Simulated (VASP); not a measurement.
Here is a VASP 6.6.1 calculation.

The input INCAR:

```
SYSTEM = Al
PREC     = Accurate       ! precision mode
ENCUT    = 500            ! plane-wave cutoff, eV
EDIFF    = 1E-6           ! SCF threshold, eV
ISMEAR   = 0              ! smearing method
SIGMA    = 0.1            ! smearing width, eV
LREAL    = .False.        ! projectors in reciprocal space
LASPH    = .True.         ! aspherical terms in the spheres
NELM     = 120            ! most SCF steps
ALGO     = Normal         ! electronic algorithm
ISIF     = 2              ! what is computed and relaxed
LWAVE    = .False.        ! write WAVECAR
LCHARG   = .False.        ! write CHGCAR
GGA      = PE             ! functional
IVDW     = 13             ! dispersion correction
NBANDS   = 8              ! bands
GGA_COMPAT= .False.
```

The input KPOINTS:

```
regular mesh
0
Gamma
  8 8 8
  0 0 0
```

Contents of POSCAR:

```
Al
1.0
    0.0000000000      2.0100000000      2.0100000000
    2.0100000000      0.0000000000      2.0100000000
    2.0100000000      2.0100000000      0.0000000000
Al
1
Direct
    0.0000000000      0.0000000000      0.0000000000
```

Potentials or basis: VASP PAW PBE potentials, release 64 (Al).

Launch:

```console
$ cat potpaw_PBE.64/Al/POTCAR > POTCAR
$ mpirun -np 1 vasp_std > vasp.out
```

Task: Estimate the pressure.

Result: -1.9 GPa.

Task: Predict the dispersion energy per atom.

Result: -0.349 eV.

Task: Predict the band gap on the k mesh.

Result: Zero (an odd number of electrons rules out a gap without spin polarisation).

The PBE+D4 single point behind this needed 8.9 s on one MPI rank of Intel Xeon 8481C. The host was shared with other jobs.
